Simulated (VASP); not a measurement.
Write the native input for VASP 6.6.1 that does the following.

| Item | Value |
| --- | --- |
| Task | single point |
| Functional | r2SCAN |
| Potentials or basis | VASP PAW PBE potentials, release 64 (Ca_sv, F) |
| Cutoff | 660 eV |
| k mesh | 8 × 8 × 8 |
| Occupations | fermi-dirac, width 0.05 eV |
| Spin | no spin polarisation |
| Dipole correction | no |
| Further INCAR settings | ALGO = Normal; EDIFF = 1e-06; NBANDS = 19 |

CaF2:

```
Ca F
1.0
     0.00000    2.67525    2.67525
     2.67525    0.00000    2.67525
     2.67525    2.67525    0.00000
Ca F
1 2
Cartesian
  0.0000 0.0000 0.0000
  4.0129 4.0129 4.0129
  1.3376 1.3376 1.3376
```

These files were run (other wordings do the same):

POSCAR

```
CaF2
1.0
    0.0000000000      2.6752496629      2.6752496629
    2.6752496629      0.0000000000      2.6752496629
    2.6752496629      2.6752496629      0.0000000000
Ca F
1 2
Direct
    0.0000000000      0.0000000000      0.0000000000
    0.7500000000      0.7500000000      0.7500000000
    0.2500000000      0.2500000000      0.2500000000
```

INCAR.step1

```
SYSTEM = CaF2
ALGO = Normal
EDIFF = 1E-5
ENCUT = 660
GGA = PE
GGA_COMPAT = .FALSE.
ISMEAR = -1
LASPH = .TRUE.
LCHARG = .FALSE.
LREAL = .FALSE.
LWAVE = .TRUE.
NBANDS = 19
NELM = 120
PREC = Accurate
SIGMA = 0.05
```

INCAR.step2

```
SYSTEM = CaF2
ALGO = Normal
EDIFF = 1E-6
ENCUT = 660
GGA_COMPAT = .FALSE.
ISIF = 2
ISMEAR = -1
ISTART = 1
LASPH = .TRUE.
LCHARG = .FALSE.
LMIXTAU = .TRUE.
LREAL = .FALSE.
LWAVE = .FALSE.
METAGGA = R2SCAN
NBANDS = 19
NELM = 120
PREC = Accurate
SIGMA = 0.05
```

KPOINTS

```
k-points
0
G
  8 8 8
  0 0 0
```

Potentials or basis: VASP PAW PBE potentials, release 64 (Ca_sv, F).

The run is started by

```bash
$ cat potpaw_PBE.64/Ca_sv/POTCAR potpaw_PBE.64/F/POTCAR > POTCAR
$ cp INCAR.step1 INCAR
$ mpirun -np 1 vasp_std > vasp.out
$ cp INCAR.step2 INCAR
$ mpirun -np 1 vasp_std > vasp.out
```

Results of the run:

```yaml
Pressure: 5.5 GPa
Band_gap_on_the_k_mesh: 8.32 eV (least direct gap 8.59 eV)
```

Caveat: the cell stands under pressure; the PAW data sets were made with another functional, which shifts forces and pressure a little.

Run time: 2 min on 1 thread of Intel Xeon 8259CL (shared host), peak memory 0.2 GiB.
